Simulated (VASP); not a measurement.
Wanted: the native input for a VASP 6.6.1 run.

```yaml
Task: G0W0 quasiparticle levels
Functional: PBEsol
Potentials_or_basis: VASP PAW PBE potentials, release 64 (Si_GW, Ge_d_GW)
Cutoff: 500 eV
k_mesh: 4 × 4 × 2
Occupations: gaussian, width 0.01 eV
Spin: no spin polarisation
Dipole_correction: no
GW_scheme: G0W0
GW_iterations: 1
Cutoff_of_the_response_function: 60
Frequency_points: 48
Empty_bands: 217
Further_INCAR_settings: ALGO = EVGW0; EDIFF = 1e-08; NBANDS = 230
```

Crystal: Si3Ge.

```xyz
4
Lattice="3.8881 0.0000 0.0000 0.0000 3.8881 0.0000 0.0000 0.0000 5.4837" Properties=species:S:1:pos:R:3 pbc="T T T"
Si    1.9440    0.0000    4.1395
Si    1.9440    1.9440    0.0000
Si    0.0000    1.9440    1.3442
Ge    0.0000    0.0000    2.7418
```

One way to write it, as run:

POSCAR

```
Si3Ge
1.0
    3.8880966177      0.0000000000      0.0000000000
    0.0000000000      3.8880966177      0.0000000000
    0.0000000000      0.0000000000      5.4836775972
Si Ge
3 1
Direct
    0.5000000000      0.0000000000      0.7548774920
    0.5000000000      0.5000000000      0.0000000000
    0.0000000000      0.5000000000      0.2451225080
    0.0000000000      0.0000000000      0.5000000000
```

INCAR.step1

```
  PREC = Accurate
  ENCUT = 500
  EDIFF = 1E-8
  ISMEAR = 0
  SIGMA = 0.01
  LREAL = False
  LASPH = True
  NELM = 100
  ALGO = Normal
  LWAVE = True
  LCHARG = False
  GGA = PS
```

INCAR.step2

```
  PREC = Accurate
  ENCUT = 500
  EDIFF = 1E-8
  ISMEAR = 0
  SIGMA = 0.01
  LREAL = False
  LASPH = True
  NELM = 1
  ALGO = Exact
  LWAVE = True
  LCHARG = False
  GGA = PS
  NBANDS = 230
  LOPTICS = True
  ISTART = 1
```

INCAR.step3

```
  PREC = Accurate
  ENCUT = 500
  EDIFF = 1E-8
  ISMEAR = 0
  SIGMA = 0.01
  LREAL = False
  LASPH = True
  ALGO = EVGW0
  LWAVE = False
  LCHARG = False
  GGA = PS
  NELMGW = 1
  NBANDS = 230
  ENCUTGW = 60.0
  NOMEGA = 48
  PRECFOCK = Fast
  ISTART = 1
  NBANDSGW = 21
```

KPOINTS

```
Automatic mesh
0
Gamma
  4 4 2
```

Potentials or basis: VASP PAW PBE potentials, release 64 (Si_GW, Ge_d_GW).

Run with:

```console
$ cat potpaw_PBE.64/Si_GW/POTCAR potpaw_PBE.64/Ge_d_GW/POTCAR > POTCAR
$ cp INCAR.step1 INCAR
$ mpirun -np 1 vasp_std > vasp.out
$ cp INCAR.step2 INCAR
$ mpirun -np 1 vasp_std > vasp.out
$ cp INCAR.step3 INCAR
$ mpirun -np 1 vasp_std > vasp.out
```

It gave:

| Item | Value |
| --- | --- |
| Quasiparticle gap | 0.65 eV |
| Least direct quasiparticle gap | 0.88 eV |
| Band gap of the starting levels on the mesh | 0.27 eV |
| Least direct gap of the starting levels on the mesh | 0.52 eV |

Caveat: the k points lie up to 0.57 Å⁻¹ apart; bands, screening cutoff and mesh are small and nothing is extrapolated, so the quasiparticle values aren't converged.

Wall time 14 min on 1 thread of Intel Xeon 8259CL, on a shared host, peak memory 1.4 GiB.
